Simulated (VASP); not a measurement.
Write the native input for VASP 6.6.1 that does the following.

```
Task                   : single point
Functional             : PBE
Dispersion             : D3(BJ)
Potentials or basis    : VASP PAW PBE potentials, release 64 (B, As)
Cutoff                 : 420 eV
k mesh                 : 12 × 12 × 1
Occupations            : gaussian, width 0.04 eV
Spin                   : no spin polarisation
Dipole correction      : yes
Further INCAR settings : ALGO = Normal; EDIFF = 1e-06; NBANDS = 11; NELMDL = -8
```

The structure of BAs lies in POSCAR:

```
BAs
1.0
    3.3434424726      0.0000000000      0.0000000000
   -1.6717212363      2.8955061174      0.0000000000
    0.0000000000      0.0000000000     21.3200000000
B As
1 1
Direct
    0.3333333333      0.6666666667      0.6482259678
    0.0000000000      0.0000000000      0.6448864879
```

These files were run (other wordings do the same):

INCAR

```
SYSTEM = BAs
PREC = Accurate
ENCUT = 420
EDIFF = 1E-6
ISMEAR = 0
SIGMA = 0.04
LREAL = .FALSE.
LASPH = .TRUE.
NELM = 120
ALGO = Normal
ISIF = 2
LWAVE = .FALSE.
LCHARG = .FALSE.
LDIPOL = .TRUE.
IDIPOL = 3
DIPOL = 0.5 0.5 0.647
GGA = PE
IVDW = 12
NBANDS = 11
GGA_COMPAT = .FALSE.
NELMDL = -8
```

KPOINTS

```
Automatic mesh
0
G
  12 12 1
  0 0 0
```

Potentials or basis: VASP PAW PBE potentials, release 64 (B, As).

Run with:

```sh
$ cat potpaw_PBE.64/B/POTCAR potpaw_PBE.64/As/POTCAR > POTCAR
$ mpirun -np 1 vasp_std > vasp.out
```

Results of the run:

```yaml
Largest_force: 0.073 eV/Å
Band_gap_on_the_k_mesh: 0.73 eV
Dispersion_energy_per_atom: -0.134 eV
```

Caveat: semilocal functionals underestimate gaps, and a narrow one can read as zero.

It took 68 s on 1 thread of Intel Xeon 8481C (shared host), peak memory 0.28 GiB.
